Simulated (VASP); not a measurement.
Input of a VASP 6.6.1 run:

POSCAR

```
ZnO
1.0
    0.0000000000      2.1337703972      2.1337703972
    2.1337703972      0.0000000000      2.1337703972
    2.1337703972      2.1337703972      0.0000000000
Zn O
1 1
Direct
    0.0000000000      0.0000000000      0.0000000000
    0.5000000000      0.5000000000      0.5000000000
```

INCAR.step1

```
PREC = Accurate
ENCUT = 520
EDIFF = 1E-5
ISMEAR = 0
SIGMA = 0.01
LREAL = False
LASPH = True
NELM = 60
ALGO = Normal
ISIF = 2
LWAVE = True
LCHARG = False
GGA = PE
NBANDS = 16
KPAR = 2
```

INCAR.step2

```
PREC = Accurate
ENCUT = 520
EDIFF = 1E-6
ISMEAR = 0
SIGMA = 0.01
LREAL = False
LASPH = True
NELM = 60
ALGO = Normal
ISIF = 2
LWAVE = False
LCHARG = False
GGA = PE
LHFCALC = True
AEXX = 1.0
ALDAC = 0.0
AGGAC = 0.0
PRECFOCK = Normal
ISTART = 1
NBANDS = 16
KPAR = 2
```

KPOINTS

```
regular mesh
0
Gamma
  8 8 8
```

Potentials or basis: VASP PAW PBE potentials, release 64 (Zn, O).

The run is started by

```sh
$ cat potpaw_PBE.64/Zn/POTCAR potpaw_PBE.64/O/POTCAR > POTCAR
$ cp INCAR.step1 INCAR
$ mpirun -np 2 vasp_std > vasp.out
$ cp INCAR.step2 INCAR
$ mpirun -np 2 vasp_std > vasp.out
```

(1) What does it give for the pressure?

(2) Predict the band gap on the k mesh.

Results:

(1) 5.3 GPa.

(2) 11.99 eV (least direct gap 12.93 eV).

Caveat: the cell stands under pressure; the structure was generated, so it needn't be the stable form of ZnO; the PAW data sets were made with another functional, which shifts forces and pressure a little.

Cost: the HF single point behind this (2 atoms in its input) took 36 min on 2 MPI ranks of AMD EPYC 9R45 (Zen 5). The host was shared with other jobs.
